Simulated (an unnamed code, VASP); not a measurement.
Sr3BiB in VASP and in the unnamed code

The input INCAR:

```
SYSTEM = Sr3BiB
ALGO = Fast ; EDIFF = 1E-6
ENCUT = 520 ; GGA = PE
ISIF = 2 ; ISMEAR = 0
LASPH = .True. ; LCHARG = .True.
LELF = .True. ; LREAL = .False.
LVHAR = .True. ; LWAVE = .False.
NBANDS = 59 ; NELM = 80
PREC = Accurate ; SIGMA = 0.2
```

The input KPOINTS:

```
k-points
0
Gamma
  4 4 2
  0 0 0
```

File POSCAR:

```
Sr3BiB
1.0
    0.0000000000      5.5196070133      0.0000000000
    0.0000000000      0.0000000000      5.5196070133
   11.0392140266      0.0000000000      0.0000000000
Sr B Bi
6 2 2
Direct
    0.0000000000      0.0000000000      0.2500000000
    0.0000000000      0.0000000000      0.7500000000
    0.5000000000      0.0000000000      0.0000000000
    0.5000000000      0.0000000000      0.5000000000
    0.0000000000      0.5000000000      0.0000000000
    0.0000000000      0.5000000000      0.5000000000
    0.0000000000      0.0000000000      0.0000000000
    0.0000000000      0.0000000000      0.5000000000
    0.5000000000      0.5000000000      0.2500000000
    0.5000000000      0.5000000000      0.7500000000
```

Input for the unnamed code:

```yaml
crystal:
  lattice:
    - [0.0, 5.5196070133, 0.0]
    - [0.0, 0.0, 5.5196070133]
    - [11.0392140266, 0.0, 0.0]
  atoms:
    - { symbol: Sr, position: [0.0, 0.0, 0.25] }
    - { symbol: Sr, position: [0.0, 0.0, 0.75] }
    - { symbol: Sr, position: [0.5, 0.0, 0.0] }
    - { symbol: Sr, position: [0.5, 0.0, 0.5] }
    - { symbol: Sr, position: [0.0, 0.5, 0.0] }
    - { symbol: Sr, position: [0.0, 0.5, 0.5] }
    - { symbol: B, position: [0.0, 0.0, 0.0] }
    - { symbol: B, position: [0.0, 0.0, 0.5] }
    - { symbol: Bi, position: [0.5, 0.5, 0.25] }
    - { symbol: Bi, position: [0.5, 0.5, 0.75] }
basis:
  ecutwfc: 420
kpoints:
  mp_grid: { grid: [4, 4, 2] }
hamiltonian:
  xc: pbe
scf:
  occupations: { method: gaussian, width: 0.2 }
  lower_state_search: "off"
output:
  forces: true
  stress: true
  eigenvalues: true
```

Alike in both runs: task single point; functional PBE; k mesh 4 × 4 × 2; occupations gaussian, width 0.2 eV; no spin polarisation.

|  | VASP | unnamed code |
| --- | --- | --- |
| version | VASP 6.6.1 | unnamed code |
| potentials or method | VASP PAW PBE potentials, release 64 (Sr_sv, B, Bi_d) | scalar-relativistic, plane waves, PAW |
| plane-wave cutoff (eV) | 520 | 420 |
| valence electrons in the cell | 96 | 96 |

|  | VASP | unnamed code | unnamed code less VASP |
| --- | --- | --- | --- |
| gap on the k mesh at the Fermi level (eV) | none | none | - |
| pressure (GPa) | 0.2 | 0.1 | -0.08 |

A gap of «none» marks a metal or a gap that the smearing closes.

Neither program's run includes spin-orbit coupling.

Run times:

- unnamed code: 11 s of wall time on 1 thread of an Intel Xeon Platinum 8488C (Sapphire Rapids), started by `dft run input.yaml --threads 1 --pin off --max-ram 2048MiB --backend cpu --events-out ev --progress --plain --runs-dir out`.

Each time is that of a single run on a host shared with other jobs, which can slow it. A run may also have computed things that aren't shown. The unnamed code was a development build.
